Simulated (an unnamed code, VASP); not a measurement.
# One calculation of MnHg, two programs

INCAR

```
PREC = Accurate
ENCUT = 520
EDIFF = 1E-6
ISMEAR = -1
SIGMA = 0.05
LREAL = False
LASPH = True
NELM = 150
ALGO = Fast
ISIF = 2
LWAVE = False
LCHARG = False
ISPIN = 2
MAGMOM = 0 5.5
LORBIT = 11
LMAXMIX = 4
GGA = PE
NBANDS = 24
```

KPOINTS

```
regular mesh
0
Gamma
  8 8 8
```

File POSCAR:

```
MnHg
1.0
    3.3150000000      0.0000000000      0.0000000000
    0.0000000000      3.3150000000      0.0000000000
    0.0000000000      0.0000000000      3.3150000000
Hg Mn
1 1
Direct
    0.0000000000      0.0000000000      0.0000000000
    0.5000000000      0.5000000000      0.5000000000
```

Contents of input.yaml:

```yaml
crystal:
  lattice:
    - [3.315, 0.0, 0.0]
    - [0.0, 3.315, 0.0]
    - [0.0, 0.0, 3.315]
  atoms:
    - { symbol: Hg, position: [0.0, 0.0, 0.0] }
    - { symbol: Mn, position: [0.5, 0.5, 0.5], spin: 5.5 }
hamiltonian:
  xc: pbe
  pseudopotentials: { kind: paw }
magnetization:
  spin_polarized: true
kpoints:
  mp_grid: { grid: [8, 8, 8] }
scf:
  occupations: { method: fermi_dirac, width: 0.05 }
output:
  forces: true
  stress: true
  eigenvalues: true
  write_density: true
  write_potential: true
  elf: true
  volumetric_format: npy
```

Alike in both runs: task single point; functional PBE; k mesh 8 × 8 × 8; occupations fermi-dirac, width 0.05 eV; collinear spin.

|  | VASP | unnamed code |
| --- | --- | --- |
| version | VASP 6.6.1 | unnamed code |
| potentials or method | VASP PAW PBE potentials, release 64 (Hg, Mn_pv) | unnamed-code PAW |
| plane-wave cutoff (eV) | 520 | 420 |
| valence electrons in the cell | 25 | 35 |

VASP gave:

* gap on the k mesh at the Fermi level (eV): none
* pressure (GPa): 1.0
* net moment per atom (μB): 1.95
* size of the moment on the site where the two differ most (μB): 3.83

What did the unnamed code give for the same quantities?

gap on the k mesh at the Fermi level (eV): none; pressure (GPa): 0.6; net moment per atom (μB): 1.95; size of the moment on the site where the two differ most (μB): 3.88.

Site moments also hang on the region over which each program counts them. A gap of «none» marks a metal or a gap that the smearing closes. VASP's potentials hold 25 valence electrons a cell and the unnamed code's 35, so a difference there can come from the potentials and not from the codes.

Spin-orbit coupling is off throughout.

Run times:

- unnamed code: 2.3 s of wall time on 2 threads of an Intel Xeon Platinum 8375C (Ice Lake), started by `dft run input.yaml --threads 2 --pin off --max-ram 5120MiB --backend cpu --events-out ev --progress --plain --runs-dir out`.

Each time is that of a single run on a shared host, so it is rough. A time includes anything else that the run computed. The unnamed code was a development build. These times show the scale of the cost.
